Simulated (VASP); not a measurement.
Set up this calculation in VASP 6.6.1, as the native input.

```
Task                   : single point
Functional             : PBE
Potentials or basis    : VASP PAW PBE potentials, release 64 (Si, O)
Cutoff                 : 520 eV
k mesh                 : 6 × 6 × 4
Occupations            : gaussian, width 0.02 eV
Spin                   : no spin polarisation
Dipole correction      : no
Further INCAR settings : ALGO = Normal; EDIFF = 1e-06; NBANDS = 34
```

The structure of SiO2 lies in POSCAR:

```
SiO2
1.0
    5.0216032265      0.0000000000      0.0000000000
   -2.5108016132      4.3488359619      0.0000000000
    0.0000000000      0.0000000000      5.5097041826
Si O
3 6
Direct
    0.4766091231      0.0000000000      0.3333333333
    0.0000000000      0.4766091231      0.6666666667
    0.5233908769      0.5233908769      0.0000000000
    0.4145274489      0.2557006051      0.2053852410
    0.7442993949      0.1588268438      0.5387185743
    0.8411731562      0.5854725511      0.8720519076
    0.2557006051      0.4145274489      0.7946147590
    0.1588268438      0.7442993949      0.4612814257
    0.5854725511      0.8411731562      0.1279480924
```

The input as run:

INCAR

```
ALGO = Normal
EDIFF = 1E-6
ENCUT = 520
GGA = PE
ISIF = 2
ISMEAR = 0
LASPH = True
LCHARG = False
LREAL = False
LWAVE = False
NBANDS = 34
NELM = 100
PREC = Accurate
SIGMA = 0.02
```

KPOINTS

```
k-points
0
Gamma
  6 6 4
```

Potentials or basis: VASP PAW PBE potentials, release 64 (Si, O).

Run with:

```bash
$ cat potpaw_PBE.64/Si/POTCAR potpaw_PBE.64/O/POTCAR > POTCAR
$ mpirun -np 1 vasp_std > vasp.out
```

Results of the run:

```json
{
 "Pressure": "0.1 GPa",
 "Largest force": "0.016 eV/Å",
 "Band gap on the k mesh": "5.68 eV (least direct gap 6.01 eV)"
}
```

It took 2.7 min on 1 thread of AMD EPYC 7R43 64-Core Processor (Zen 3) (shared host), peak memory 0.22 GiB.
